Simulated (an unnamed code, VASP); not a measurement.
# One calculation of W, two programs

The input INCAR:

```
PREC     = Accurate       # precision mode
ENCUT    = 520            # plane-wave cutoff, eV
EDIFF    = 1E-6           # SCF threshold, eV
ISMEAR   = 0              # smearing method
SIGMA    = 0.15           # smearing width, eV
LREAL    = F              # projectors in reciprocal space
LASPH    = T              # aspherical terms in the spheres
NELM     = 60             # most SCF steps
ALGO     = Normal         # electronic algorithm
ISIF     = 2              # what is computed and relaxed
LWAVE    = F              # write WAVECAR
LCHARG   = F              # write CHGCAR
NBANDS   = 13             # bands
```

The input KPOINTS:

```
Automatic mesh
0
Gamma
  20 20 20
```

The input POSCAR:

```
W
1.0
    0.0000000000      1.9864787842      1.7629999210
    1.9864787842      0.0000000000      1.7629999210
    1.9864787842      1.9864787842      0.0000000000
W
1
Direct
    0.0000000000      0.0000000000      0.0000000000
```

Input for the unnamed code:

```yaml
crystal:
  lattice:
    - [0.0, 1.9864787842, 1.762999921]
    - [1.9864787842, 0.0, 1.762999921]
    - [1.9864787842, 1.9864787842, 0.0]
  atoms:
    - { symbol: W, position: [0.0, 0.0, 0.0] }
basis:
  ecutwfc: 420
kpoints:
  mp_grid: { grid: [20, 20, 20] }
hamiltonian:
  xc: lda
  pseudopotentials: { kind: paw, paw: { folder: soft_1 } }
scf:
  occupations: { method: gaussian, width: 0.15 }
output:
  forces: true
  stress: true
  eigenvalues: true
```

Change from the starting cell: engineering shear strain xz +0.0000, normal strain along z -0.1125.

Alike in both runs: task single point; functional LDA; k mesh 20 × 20 × 20; occupations gaussian, width 0.15 eV; no spin polarisation.

```csv
,VASP,unnamed code
version,VASP 6.6.1,unnamed code
potentials or method,"VASP PAW LDA potentials, release 64 (W_sv)","scalar-relativistic, plane waves, PAW"
plane-wave cutoff (eV),520,420
valence electrons in the cell,14,14
```

|  | VASP | unnamed code | unnamed code less VASP |
| --- | --- | --- | --- |
| gap on the k mesh at the Fermi level (eV) | none | none | - |
| pressure (GPa) | 50.4 | 47.5 | -2.88 |
| traceless stress, the component that is largest in VASP (GPa) | -23.36 | -23.24 | +0.119 |

The unnamed code warns that its potentials were made for another functional, while VASP's fit it. LDA's correlation is that of Perdew and Zunger in VASP and of Perdew and Wang (1992) in the unnamed code. A gap of «none» marks a metal or a gap that the smearing closes. Both programs put the cell under a high pressure, so it lies far from rest at this level.

Spin-orbit coupling is off throughout.

Time and hardware:

|  | unnamed code | VASP |
| --- | --- | --- |
| wall time | 2.1 s | not given |
| run on | 1 thread | 1 core |
| processor | AMD EPYC 9R45 (Zen 5) | Intel Xeon 8259CL |
| launch command | `dft run input.yaml --threads 1 --pin off --max-ram 2048MiB --backend cpu --events-out ev --progress --plain --runs-dir out` | `mpirun -np 1 vasp_std > vasp.out` |

Each time is that of a single run on a host shared with other jobs, which can slow it. A time includes anything else that the run computed. The unnamed code was a development build. These times show the scale of the cost.
